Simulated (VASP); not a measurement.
A run of VASP 6.6.1 is set up as follows.

The input POSCAR:

```
B13N12
1.0
    0.0000000000      3.6057950000      3.6057950000
    3.6057950000      0.0000000000      3.6057950000
    5.4086930000      5.4086930000      0.0000000000
B N
13 12
Direct
    0.9977730000      0.9960500000      0.0018660000
    0.0002730000      0.9985330000      0.6663970000
    0.4677420000      0.4661340000      0.2506830000
    0.0102300000      0.0085530000      0.3237640000
    0.4984190000      0.4967360000      0.9863730000
    0.5049590000      0.5032410000      0.6809330000
    0.0073410000      0.4946480000      0.9945720000
    0.4901380000      0.9990310000      0.3282200000
    0.9977680000      0.4863760000      0.6822500000
    0.4963780000      0.0056520000      0.9945520000
    0.0007010000      0.4884240000      0.3282450000
    0.4881310000      0.9960830000      0.6821920000
    0.4640000000      0.4623690000      0.4667460000
    0.1258620000      0.1241620000      0.0812900000
    0.1240530000      0.1223110000      0.7523460000
    0.6428310000      0.6411650000      0.4243260000
    0.1254340000      0.1237180000      0.4154340000
    0.6407580000      0.6390840000      0.0596790000
    0.6350900000      0.6333900000      0.7458720000
    0.1268990000      0.6238130000      0.0813400000
    0.6255250000      0.1536880000      0.4077950000
    0.1354920000      0.6258800000      0.7474620000
    0.6255380000      0.1252180000      0.0813180000
    0.1553360000      0.6238620000      0.4078130000
    0.6276200000      0.1337880000      0.7474420000
```

The input INCAR.step1:

```
SYSTEM = B13N12
ALGO = Normal
EDIFF = 1E-5
ENCUT = 580
GGA = PE
GGA_COMPAT = .False.
ISMEAR = -1
ISYM = 0
LASPH = .True.
LCHARG = .False.
LREAL = .False.
LWAVE = .True.
NBANDS = 68
NELECT = 96.0
NELM = 120
PREC = Accurate
SIGMA = 0.05
```

The input INCAR.step2:

```
SYSTEM = B13N12
ALGO = Normal
EDIFF = 1E-6
ENCUT = 580
GGA_COMPAT = .False.
ISIF = 2
ISMEAR = -1
ISTART = 1
ISYM = 0
LASPH = .True.
LCHARG = .False.
LMIXTAU = .True.
LREAL = .False.
LWAVE = .False.
METAGGA = R2SCAN
NBANDS = 68
NELECT = 96.0
NELM = 120
PREC = Accurate
SIGMA = 0.05
```

The input KPOINTS:

```
Automatic mesh
0
Gamma
  1 1 1
  0.25 0.25 0.25
```

Potentials or basis: VASP PAW PBE potentials, release 64 (B, N).

Launch:

```sh
$ cat potpaw_PBE.64/B/POTCAR potpaw_PBE.64/N/POTCAR > POTCAR
$ cp INCAR.step1 INCAR
$ mpirun -np 1 vasp_std > vasp.out
$ cp INCAR.step2 INCAR
$ mpirun -np 1 vasp_std > vasp.out
```

Problem. Predict the largest force.

Solution. 0.464 eV/Å.

Forces in eV/Å, atoms in the order of the input:
```
B   -0.008 -0.009  0.014
B    0.023  0.021 -0.007
B    0.125  0.127  0.429
B   -0.018 -0.018  0.148
B   -0.071 -0.069  0.095
B    0.093  0.093  0.068
B    0.012 -0.001  0.008
B   -0.121 -0.012 -0.110
B    0.124  0.014 -0.126
B    0.001  0.010  0.007
B   -0.012 -0.122 -0.110
B    0.018  0.125 -0.128
B   -0.146 -0.144  0.358
N    0.037  0.038 -0.026
N    0.004  0.002  0.092
N   -0.123 -0.121 -0.232
N   -0.028 -0.030  0.046
N    0.089  0.091 -0.376
N   -0.015 -0.014 -0.106
N   -0.002  0.049 -0.047
N    0.173 -0.165  0.071
N   -0.038  0.003 -0.045
N    0.049 -0.003 -0.049
N   -0.168  0.173  0.071
N    0.003 -0.039 -0.046
```

Caveat: the k points lie up to 1.51 Å⁻¹ apart, too coarse for converged energies, forces and pressures; the cell carries a net charge on a neutralising background, which shifts energy and pressure; the PAW data sets were made with another functional, which shifts forces and pressure a little.

Time and hardware: the r2SCAN single point behind this (25 atoms in its input) took 4.1 min of wall time on one MPI rank of Intel Xeon 8481C. The host was shared with other jobs.
